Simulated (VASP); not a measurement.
# MoS2 in VASP: single point with PBEsol

Aim: the single point of MoS2 with PBEsol.

Program: VASP 6.6.1. These are calculated values, not measurements. Logs are shortened: lines on timing, memory, paths and dates and some standing lists are left out, and cuts for length are marked.

**1. The cell of the first run**

The cell holds a slab with vacuum, 12 atoms: a = 6.287 Å, b = 6.287 Å, c = 24.620 Å, α = 90.00°, β = 90.00°, γ = 120.00°.

**2. Single point, PBEsol**

INCAR reads:

```
PREC     = Accurate       # precision mode
ENCUT    = 400            # plane-wave cutoff, eV
EDIFF    = 1E-6           # SCF threshold, eV
ISMEAR   = 0              # smearing method
SIGMA    = 0.04           # smearing width, eV
LREAL    = False          # projectors in reciprocal space
LASPH    = True           # aspherical terms in the spheres
NELM     = 120            # most SCF steps
ALGO     = Normal         # electronic algorithm
ISIF     = 2              # what is computed and relaxed
LWAVE    = False          # write WAVECAR
LCHARG   = True           # write CHGCAR
LDIPOL   = True         
IDIPOL   = 3            
DIPOL    = 0.5 0.5 0.370
GGA      = PS             # functional
LELF     = True           # ELF
LVHAR    = True         
LVACPOTAV= True         
NBANDS   = 64             # bands
GGA_COMPAT= False        
NELMDL   = -8
```

KPOINTS reads:

```
Automatic mesh
0
Gamma
  6 6 1
```

POSCAR reads:

```
MoS2
1.0
    6.2874212215      0.0000000000      0.0000000000
   -3.1437106108      5.4450665021      0.0000000000
    0.0000000000      0.0000000000     24.6200000000
S Mo
8 4
Direct
    0.3333333333      0.1666666667      0.3068229209
    0.3333394528      0.6664763941      0.3068259191
    0.8331473794      0.1662824324      0.3068229641
    0.8335330004      0.6664790474      0.3068228980
    0.3332929516      0.1668464229      0.4333196102
    0.3333397515      0.6664762347      0.4334101635
    0.8329678566      0.1660613031      0.4333195732
    0.8337547997      0.6665208682      0.4333190053
    0.1664718178      0.3331871169      0.3700825605
    0.1669165775      0.8333426976      0.3700825049
    0.6666710586      0.3331424639      0.3700814842
    0.6666284823      0.8328991528      0.3700824865
```

Potentials or basis: VASP PAW PBE potentials, release 64 (S, Mo_sv).

Run with:

```console
> cat potpaw_PBE.64/S/POTCAR potpaw_PBE.64/Mo_sv/POTCAR > POTCAR
> mpirun -np 1 vasp_std > vasp.out
```

OUTCAR:

```text
PREC = Accurate
   ENCUT = 400
   EDIFF = 1E-6
   ISMEAR = 0
   LREAL = False
   LASPH = True
   NELM = 120
   ISIF = 2
   GGA = PS
   NELMDL = -8

 ion  position               nearest neighbor table
   1  0.333  0.167  0.307-  10 2.39  11 2.39   9 2.39
   2  0.333  0.666  0.307-  12 2.39  10 2.39   9 2.39
   3  0.833  0.166  0.307-   9 2.39  11 2.39  12 2.39
   4  0.834  0.666  0.307-  12 2.39  11 2.39  10 2.39
   5  0.333  0.167  0.433-   9 2.39  11 2.39  10 2.39
   6  0.333  0.666  0.433-  12 2.39   9 2.39  10 2.39
   7  0.833  0.166  0.433-  12 2.39  11 2.39   9 2.39
   8  0.834  0.667  0.433-  10 2.39  11 2.39  12 2.39
   9  0.166  0.333  0.370-   5 2.39   2 2.39   3 2.39   1 2.39   7 2.39   6 2.39  11 3.14  10 3.14
                            12 3.14  12 3.14  10 3.14  11 3.15
  10  0.167  0.833  0.370-   8 2.39   2 2.39   1 2.39   4 2.39   5 2.39   6 2.39  11 3.14   9 3.14
                            12 3.14  12 3.14   9 3.14  11 3.15
  11  0.667  0.333  0.370-   8 2.39   7 2.39   5 2.39   3 2.39   4 2.39   1 2.39  10 3.14  12 3.14
                             9 3.14   9 3.15  12 3.15  10 3.15
  12  0.667  0.833  0.370-   7 2.39   2 2.39   4 2.39   3 2.39   8 2.39   6 2.39  11 3.14  10 3.14
                             9 3.14   9 3.14  10 3.14  11 3.15

  LATTYP: Found a hexagonal cell.
 ALAT       =     6.2874212215
 C/A-ratio  =     3.9157548274

  Lattice vectors:

 A1 = (   6.2874212215,   0.0000000000,   0.0000000000)
 A2 = (  -3.1437106108,   5.4450665021,   0.0000000000)
 A3 = (   0.0000000000,   0.0000000000,  24.6200000000)

Analysis of symmetry for initial positions (statically):
=====================================================================
 Subroutine PRICEL returns:
 Original cell was already a primitive cell.

 Routine SETGRP: Setting up the symmetry group for a
 hexagonal supercell.

 Subroutine GETGRP returns: Found  3 space group operations
 (whereof  1 operations were pure point group operations)
 out of a pool of 24 trial point group operations.

The static configuration has the point symmetry C_1 .
 The point group associated with its full space group is C_3 .

Analysis of symmetry for dynamics (positions and initial velocities):
=====================================================================
 Subroutine PRICEL returns:
 Original cell was already a primitive cell.

 Routine SETGRP: Setting up the symmetry group for a
 hexagonal supercell.

 Subroutine GETGRP returns: Found  3 space group operations
 (whereof  1 operations were pure point group operations)
 out of a pool of 24 trial point group operations.

The dynamic configuration has the point symmetry C_1 .
 The point group associated with its full space group is C_3 .

 Subroutine INISYM returns: Found  3 space group operations
 (whereof  1 operations are pure point group operations),
 and found     1 'primitive' translations

----------------------------------------------------------------------------------------

                                     Primitive cell

  volume of cell :     842.8762

  direct lattice vectors                    reciprocal lattice vectors
     6.287421221  0.000000000  0.000000000     0.159047718  0.091826243  0.000000000
    -3.143710611  5.445066502  0.000000000     0.000000000  0.183652486  0.000000000
     0.000000000  0.000000000 24.620000000     0.000000000  0.000000000  0.040617384

  length of vectors
     6.287421221  6.287421222 24.620000000     0.183652486  0.183652486  0.040617384

  position of ions in fractional coordinates (direct lattice)
     0.333333333  0.166666667  0.306822921
     0.333339453  0.666476394  0.306825919
     0.833147379  0.166282432  0.306822964
     0.833533000  0.666479047  0.306822898
     0.333292952  0.166846423  0.433319610
     0.333339751  0.666476235  0.433410163
     0.832967857  0.166061303  0.433319573
     0.833754800  0.666520868  0.433319005
     0.166471818  0.333187117  0.370082561
     0.166916577  0.833342698  0.370082505
     0.666671059  0.333142464  0.370081484
     0.666628482  0.832899153  0.370082487

  ion indices of the primitive-cell ions
   primitive index   ion index
                 1           1
                 2           2
                 3           3
                 4           4
                 5           5
                 6           6
                 7           7
                 8           8
                 9           9
                10          10
                11          11
                12          12

----------------------------------------------------------------------------------------

 KPOINTS: Automatic mesh

Automatic generation of k-mesh.
 Grid dimensions read from file:
 generate k-points for:    6    6    1

 Generating k-lattice:

  Cartesian coordinates                     Fractional coordinates (reciprocal lattice)
     0.026507953  0.015304374  0.000000000     0.166666667  0.000000000  0.000000000
     0.000000000  0.030608748  0.000000000     0.000000000  0.166666667  0.000000000
     0.000000000  0.000000000  0.040617384     0.000000000  0.000000000  1.000000000

  Length of vectors
     0.030608748  0.030608748  0.040617384

  Shift w.r.t. Gamma in fractional coordinates (k-lattice)
     0.000000000  0.000000000  0.000000000

 Subroutine IBZKPT returns following result:
 ===========================================

 Found      8 irreducible k-points:

 Following reciprocal coordinates:
            Coordinates               Weight
  0.000000  0.000000  0.000000      1.000000
  0.166667 -0.000000  0.000000      6.000000
  0.333333 -0.000000  0.000000      6.000000
  0.500000 -0.000000  0.000000      3.000000
  0.166667  0.166667  0.000000      6.000000
  0.333333  0.166667  0.000000      6.000000
 -0.333333  0.500000  0.000000      6.000000
  0.333333  0.333333  0.000000      2.000000
   k-points           NKPTS =      8   k-points in BZ     NKDIM =      8   number of bands    NBANDS=     64
   number of dos      NEDOS =    301   number of ions     NIONS =     12
   total plane-waves  NPLWV = 285768
   dimension x,y,z NGX =    42 NGY =   42 NGZ =  162
   dimension x,y,z NGXF=    84 NGYF=   84 NGZF=  324
   ions per type =               8   4
   NGX,Y,Z   is equivalent  to a cutoff of  11.11, 11.11, 10.94 a.u.
   NGXF,Y,Z  is equivalent  to a cutoff of  22.21, 22.21, 21.88 a.u.
 SYSTEM =  unknown system
   PREC   = accura    normal or accurate (medium, high low for compatibility)
   ISTART =      0    job   : 0-new  1-cont  2-samecut
   ICHARG =      2    charge: 1-file 2-atom 10-const
   ISPIN  =      1    spin polarized calculation?
   LNONCOLLINEAR =      F non collinear calculations
   LSORBIT =      F    spin-orbit coupling
   LASPH  =      T    aspherical Exc in radial PAW
   ENCUT  =  400.0 eV  29.40 Ry    5.42 a.u.  10.25 10.25 40.15*2*pi/ulx,y,z
   NELM   =    120;   NELMIN=  2; NELMDL= -8     # of ELM steps
   EDIFF  = 0.1E-05   stopping-criterion for ELM
   LREAL  =      F    real-space projection
   EDIFFG = 0.1E-04   stopping-criterion for IOM
   NSW    =      0    number of steps for IOM
   IBRION =     -1    ionic relax: 0-MD 1-quasi-New 2-CG
   NFREE  =      0    steps in history (QN), initial steepest desc. (CG)
   ISIF   =      2    stress and relaxation
   ISYM   =      2    0-nonsym 1-usesym 2-fastsym
   POTIM  = 0.5000    time-step for ionic-motion
   TEBEG  =    0.0;   TEEND  =   0.0 temperature during run
   PSTRESS=    0.0 pullay stress
   NELECT =     104.0000    total number of electrons
   NUPDOWN=      -1.0000    fix difference up-down
   EMIN   =  10.00;   EMAX   =-10.00  energy-range for DOS
   EFERMI =   0.00;   METHOD = LEGACY
   ISMEAR =     0;   SIGMA  =   0.04  broadening in eV -4-tet -1-fermi 0-gaus
   EFERMI_NEDOS =   21; number of points for ismear=-14 and -15
   IALGO  =     38    algorithm
   IMIX   =      4    mixing-type and parameters
     AMIX     =   0.40;   BMIX     =  1.00
     AMIX_MAG =   1.60;   BMIX_MAG =  1.00
  volume/ion in A,a.u.               =      70.24       474.00
  Fermi-wavevector in a.u.,A,eV,Ry     =   0.815013  1.540152  9.037624  0.664247
  Thomas-Fermi vector in A             =   1.925024
   LORBIT       =      0    0 simple, 1 ext, 2 COOP (PROOUT), +10 PAW based schemes
   GGA     = PS    functional components
   LHFCALC =     F    Hartree Fock is set to
   AEXX    =    0.0000 exact exchange contribution
   IVDW    =     0    specifies the selected vdW correction
   LEPSILON=     F    determine dielectric tensor
   LRPA    =     F    only Hartree local field effects (RPA)
 non-spin polarized calculation
 Gauss-broadening in eV      SIGMA  =   0.04
  energy-cutoff  :      400.00
  volume of cell :      842.88
 maximum number of plane-waves:     15340
 NGX is ok and might be reduce to    42
   NGX = 21   NGY = 21   NGZ = 81

 dipolmoment           0.000000      0.000000      0.000002 electrons x Angstroem

 number of electron     103.9999977 magnetization

 dipolmoment           0.000000      0.000000     -0.000000 electrons x Angstroem

 Free energy of the ion-electron system (eV)
  ---------------------------------------------------
  ext. energy  EPLUGINS =         0.00000000
  ---------------------------------------------------
  free energy    TOTEN  =       -93.69174516 eV

  energy without entropy =      -93.69174516  energy(sigma->0) =      -93.69174516

 E-fermi :  -2.3662     XC(G=0):  -3.1570

 val. band max:       -2.7209939502   @ k =   0.3333   0.3333   0.0000
 cond. band min:      -0.9215634791   @ k =   0.3333   0.3333   0.0000
 fundamental gap:      1.7994304710
 Fermi energy:        -2.3661544347

 k-point     1 :       0.0000    0.0000    0.0000
  band No.  band energies     occupation
      1     -63.4161      2.00000
      2     -63.3712      2.00000
      3     -63.3712      2.00000
      4     -63.3710      2.00000
      5     -37.7977      2.00000
      6     -37.7977      2.00000
[... 525 lines left out ...]
     63       0.3495      0.00000
     64       0.9988      0.00000

------------------------ aborting loop because EDIFF is reached ----------------------------------------

  FORCE on cell =-STRESS in cart. coord.  units (eV):
  Direction    XX          YY          ZZ          XY          YZ          ZX
  --------------------------------------------------------------------------------------
  -------------------------------------------------------------------------------------
  Total       -0.7247274     -0.7247274     -0.4406077      0.0000000      0.0000000     -0.0000000
  in kB       -1.3775948     -1.3775948     -0.8375271      0.0000000      0.0000000     -0.0000000
  external PRESSURE =      -1.1975722 kB  Pullay stress =       0.0000000 kB

 VOLUME and BASIS-vectors are now :
 -----------------------------------------------------------------------------
  energy-cutoff  :      400.00
  volume of cell :      842.88
      direct lattice vectors                 reciprocal lattice vectors
     6.287421221  0.000000000  0.000000000     0.159047718  0.091826243  0.000000000
    -3.143710611  5.445066502  0.000000000     0.000000000  0.183652486  0.000000000
     0.000000000  0.000000000 24.620000000     0.000000000  0.000000000  0.040617384

 POSITION                                       TOTAL-FORCE (eV/Angst)
 -----------------------------------------------------------------------------------
      1.57186      0.90751      7.55398         0.000145     -0.000792     -0.001164
      0.00064      3.62901      7.55405         0.000000      0.000000     -0.001952
      4.71560      0.90542      7.55398         0.000614      0.000522     -0.001164
      3.14556      3.62902      7.55398        -0.000759      0.000271     -0.001164
      1.57104      0.90849     10.66833         0.010267     -0.011040      0.007633
      0.00064      3.62901     10.67056         0.000000     -0.000000     -0.020712
      4.71517      0.90421     10.66833         0.004427      0.014412      0.007633
      3.14682      3.62925     10.66831        -0.014695     -0.003372      0.007633
     -0.00077      1.81423      9.11143         0.006735      0.000388      0.002276
     -1.57031      4.53761      9.11143        -0.003032     -0.006027      0.002276
      3.14434      1.81398      9.11141         0.000000      0.000000     -0.003574
      1.57298      4.53519      9.11143        -0.003703      0.005639      0.002276
 -----------------------------------------------------------------------------------
    total drift:                                0.008189      0.027490     -0.001192

  FREE ENERGIE OF THE ION-ELECTRON SYSTEM (eV)
  ---------------------------------------------------
  free  energy   TOTEN  =       -93.6917451625 eV

  energy  without entropy=      -93.6917451625  energy(sigma->0) =      -93.69174516

 vacuum level on the upper side and lower side of the slab         3.223         3.223
```

It took 18 min on 1 thread of Intel Xeon 8259CL, shared host; peak memory 0.72 GiB.

What came out:

| Quantity | Value |
| --- | --- |
| Free energy | -93.6917 eV |
| Largest force | 0.021 eV/Å |
| Band gap on the k mesh | 1.80 eV |

Forces in eV/Å, atoms in the order of the input:
```
S    0.000 -0.001 -0.001
S    0.000  0.000 -0.002
S    0.001  0.001 -0.001
S   -0.001  0.000 -0.001
S    0.010 -0.011  0.008
S    0.000  0.000 -0.021
S    0.004  0.014  0.008
S   -0.015 -0.003  0.008
Mo   0.007  0.000  0.002
Mo  -0.003 -0.006  0.002
Mo   0.000  0.000 -0.004
Mo  -0.004  0.006  0.002
```

Levels at points of the mesh, in eV from the valence-band top:
| k point | band 50 | band 51 | band 52 | band 53 | band 54 | band 55 |
| --- | --- | --- | --- | --- | --- | --- |
| (0.00, 0.00, 0.00) | -0.65 | -0.65 | -0.07 | 2.40 | 2.40 | 2.40 |
| (0.50, 0.00, 0.00) | -0.77 | -0.52 | -0.52 | 2.21 | 2.22 | 2.27 |

Caveat: the PAW data sets were made with another functional, which shifts forces and pressure a little.
